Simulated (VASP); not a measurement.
## Ga2AsP: single point with HSE06

The system is Ga2AsP.

```
P Ga As
1.0
     3.67055    0.00000    0.00000
     0.00000    3.67055    0.00000
     0.00000    0.00000    5.31202
P Ga As
1 2 1
Cartesian
  0.0000 0.0000 0.0000
  0.0000 0.0000 2.6560
  1.8353 1.8353 0.0000
  1.8353 1.8353 2.6560
```

```
Program             : VASP 6.6.1
Task                : single point
Functional          : HSE06
Potentials or basis : VASP PAW PBE potentials, release 64 (P, Ga_d, As)
Cutoff              : 520 eV
k mesh              : 4 × 4 × 2
Occupations         : fermi-dirac, width 0.02 eV
Spin                : no spin polarisation
```

```json
{"Pressure": "0.0 GPa", "Band gap on the k mesh": "zero (bands 18 and 19 overlap by 3.32 eV)"}
```

Stress tensor (GPa, compression positive):
```
  5.12   0.00   0.00
  0.00   5.12   0.00
  0.00   0.00 -10.19
```

Levels at points of the mesh, in eV from the Fermi level:
| k point | band 15 | band 16 | band 17 | band 18 | band 19 | band 20 | band 21 | band 22 |
| --- | --- | --- | --- | --- | --- | --- | --- | --- |
| (0.00, 0.00, 0.00) | -3.20 | -3.20 | -0.28 | -0.28 | 0.05 | 1.33 | 3.72 | 7.51 |
| (0.50, 0.00, 0.00) | -4.05 | -3.95 | -0.38 | -0.20 | 2.42 | 2.42 | 4.54 | 4.56 |
| (0.50, 0.50, 0.00) | -3.76 | -3.67 | -3.40 | -3.40 | -3.11 | -3.06 | 3.66 | 3.66 |
| (0.00, 0.00, 0.50) | -2.05 | -2.05 | -1.98 | -1.98 | 0.31 | 0.32 | 4.90 | 5.03 |
| (0.50, 0.00, 0.50) | -0.18 | -0.06 | -0.06 | 0.21 | 3.04 | 3.14 | 3.37 | 3.37 |
| (0.50, 0.50, 0.50) | -5.63 | -5.63 | -5.31 | -5.31 | 2.44 | 2.82 | 4.60 | 4.89 |

Run time: 31 min on 1 thread of Intel(R) Xeon(R) Platinum 8259CL CPU @ 2.50GHz (Skylake/Cascade Lake), on a shared host, peak memory 0.32 GiB.

Caveat: the k points lie up to 0.59 Å⁻¹ apart, too coarse for converged energies and pressures of a metal; the PAW data sets were made with another functional, which shifts forces and pressure a little.
